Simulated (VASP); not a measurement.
Set up this calculation in VASP 6.6.1, as the native input.

```yaml
Task: electric field gradients
Functional: PBEsol
Potentials_or_basis: VASP PAW PBE potentials, release 64 (Mg)
Cutoff: 520 eV
k_mesh: 12 × 12 × 7
Occupations: fermi-dirac, width 0.08 eV
Spin: no spin polarisation
Dipole_correction: no
Further_INCAR_settings: ALGO = Normal; EDIFF = 1e-08; NBANDS = 9
```

The structure of Mg lies in POSCAR:

```
Mg
1.0
    3.2734569632      0.0000000000      0.0000000000
   -1.6367284815      2.8348968883      0.0000000000
    0.0000000000      0.0000000000      5.2103300000
Mg
2
Direct
    0.3333333333      0.6666666667      0.2500000000
    0.6666666667      0.3333333333      0.7500000000
```

This cell differs from its parent crystal: equal xx and yy strain of +2 %.

The input as run:

INCAR

```
PREC = Accurate ; ENCUT = 520
EDIFF = 1E-8 ; ISMEAR = -1
SIGMA = 0.08 ; LREAL = F
LASPH = T ; NELM = 120
ALGO = Normal ; ISIF = 2
LWAVE = F ; LCHARG = F
GGA = PS ; LEFG = T
NBANDS = 9 ; GGA_COMPAT = F
```

KPOINTS

```
Automatic mesh
0
Gamma
  12 12 7
```

Potentials or basis: VASP PAW PBE potentials, release 64 (Mg).

The run is started by

```sh
$ cat potpaw_PBE.64/Mg/POTCAR > POTCAR
$ mpirun -np 1 vasp_std > vasp.out
```

It gave:

| Property | Result |
| --- | --- |
| Pressure | -2.4 GPa |
| Band gap on the k mesh | zero (bands 2 and 3 overlap by 1.99 eV) |
| Largest electric field gradient by atom | under 0.05 V/Å² on every atom |

Caveat: the cell differs from its parent crystal (equal xx and yy strain of +2 %); the PAW data sets were made with another functional, which shifts forces and pressure a little.

Wall time 41 s on 1 thread of Intel Xeon 8259CL (shared host), peak memory 0.17 GiB.
